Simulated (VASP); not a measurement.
ZrO2:

```xyz
3
Lattice="0.0000 2.5451 2.5451 2.5451 0.0000 2.5451 2.5451 2.5451 0.0000" Properties=species:S:1:pos:R:3 pbc="T T T"
Zr    0.0000    0.0000    0.0000
O     3.8176    3.8176    3.8176
O     1.2725    1.2725    1.2725
```

| Property | Result |
| --- | --- |
| Program | VASP 6.6.1 |
| Task | relaxation of cell and atoms |
| Functional | BLYP |
| Potentials or basis | VASP PAW PBE potentials, release 64 (Zr_sv, O) |
| Cutoff | 600 eV |
| k mesh | 9 × 9 × 9 |
| Occupations | fermi-dirac, width 0.05 eV |
| Spin | no spin polarisation |

At the start: pressure 11.3 GPa; volume 10.99 Å³/atom.

Problem. Where does the relaxation end?

Solution. Over 4 steps the energy falls by 17.7 meV/atom and the volume is 11.51 Å³/atom (+4.7 %); space group Fm-3m (No. 225, to 0.1 Å) before and after.

The path:
```
step  energy change (eV)  largest force (eV/Å)  pressure (GPa)  volume (Å³)
   1              0.0000                0.0000           11.33        32.97
   2              0.0410                0.0000          -12.46        36.82
   3             -0.0530                0.0000           -0.17        34.56
   4             -0.0531                0.0000            0.03        34.53
```

Final structure:
```
CELL_PARAMETERS angstrom
0.00000 2.58445 2.58445
2.58445 0.00000 2.58445
2.58445 2.58445 0.00000
ATOMIC_POSITIONS crystal
Zr 0.00000 0.00000 0.00000
O 0.75000 0.75000 0.75000
O 0.25000 0.25000 0.25000
```

Caveat: the PAW data sets were made with another functional, which shifts forces and pressure a little.

The BLYP cell relaxation behind this (3 atoms in its input) took 2.8 min of wall time on one MPI rank of Intel Xeon Platinum 8175M (Skylake/Cascade Lake). Command: `mpirun -np 1 vasp_std > vasp.out`. The host was shared, so the time is rough.
